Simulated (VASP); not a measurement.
Set up this calculation in VASP 6.6.1, as the native input.

- Task: relaxation of cell and atoms
- Functional: r2SCAN
- Potentials or basis: VASP PAW PBE potentials, release 64 (Mn_pv)
- Cutoff: 600 eV
- k mesh: 6 × 6 × 4
- Occupations: gaussian, width 0.1 eV
- Spin: no spin polarisation
- Dipole correction: no
- Second try: timeout
- Further INCAR settings: ALGO = Normal; EDIFF = 1e-07; IBRION = 2; EDIFFG = -0.04; NSW = 90; ISIF = 3

Crystal: Mn.

```
Mn
1.0
     3.33480    0.00000    0.00000
    -1.66740    2.88802    0.00000
     0.00000    0.00000    5.50242
Mn
4
Direct
  0.33333 0.66667 0.43750
  0.66667 0.33333 0.93750
  0.66667 0.33333 0.56250
  0.33333 0.66667 0.06250
```

This isn't the form of Mn at room conditions, which is a 58-atom cubic cell.

The input as run:

POSCAR

```
Mn
1.0
    3.3348014867      0.0000000000      0.0000000000
   -1.6674007433      2.8880228040      0.0000000000
    0.0000000000      0.0000000000      5.5024224530
Mn
4
Direct
    0.3333333333      0.6666666667      0.4375000000
    0.6666666667      0.3333333333      0.9375000000
    0.6666666667      0.3333333333      0.5625000000
    0.3333333333      0.6666666667      0.0625000000
```

INCAR.step1

```
  PREC = Accurate
  ENCUT = 600
  ISMEAR = 0
  SIGMA = 0.1
  LREAL = F
  LASPH = T
  NELM = 120
  GGA = PE
  ALGO = Normal
  EDIFF = 1E-5
  LWAVE = T
  LCHARG = F
  GGA_COMPAT = F
  IBRION = 2
  ISIF = 3
  EDIFFG = -0.005
  NELMIN = 4
  NSW = 100
  KPAR = 8
```

INCAR.step2

```
  PREC = Accurate
  ENCUT = 600
  EDIFF = 1E-7
  ISMEAR = 0
  SIGMA = 0.1
  LREAL = F
  LASPH = T
  NELM = 120
  ALGO = Normal
  ISIF = 3
  LWAVE = F
  LCHARG = F
  METAGGA = R2SCAN
  LMIXTAU = T
  IBRION = 2
  NSW = 90
  EDIFFG = -0.04
  ISTART = 1
  GGA_COMPAT = F
  NELMIN = 4
  KPAR = 8
```

KPOINTS

```
regular mesh
0
Gamma
  6 6 4
```

Potentials or basis: VASP PAW PBE potentials, release 64 (Mn_pv).

The run is started by

```sh
$ cat potpaw_PBE.64/Mn_pv/POTCAR > POTCAR
$ cp INCAR.step1 INCAR
$ mpirun -np 8 vasp_std > vasp.out
$ cp INCAR.step2 INCAR
$ mpirun -np 8 vasp_std > vasp.out
```

It gave:

```json
{
  "Relaxed volume": "10.86 Å³/atom",
  "Relaxed cell": "a = 2.470 Å, b = 2.470 Å, c = 8.223 Å, α = 90.00°, β = 90.00°, γ = 120.00°",
  "Space group after relaxing (to 0.1 Å)": "P6_3/mmc (No. 194)",
  "Pressure after relaxing": "0.1 GPa",
  "Largest force after relaxing": "0.022 eV/Å"
}
```

Caveat: the k points lie up to 0.49 Å⁻¹ apart in the final cell; the volume moved by over 15 % at a fixed basis, so the end points are rough; atoms lie so close that the PAW spheres overlap strongly, which falsifies energies and pressures; the PAW data sets were made with another functional, which shifts forces and pressure a little; the run has no spin polarisation.

It took 15 min on 8 MPI ranks on Intel(R) Xeon(R) 6975P-C (Granite Rapids) (shared host), peak memory 0.27 GiB a rank.
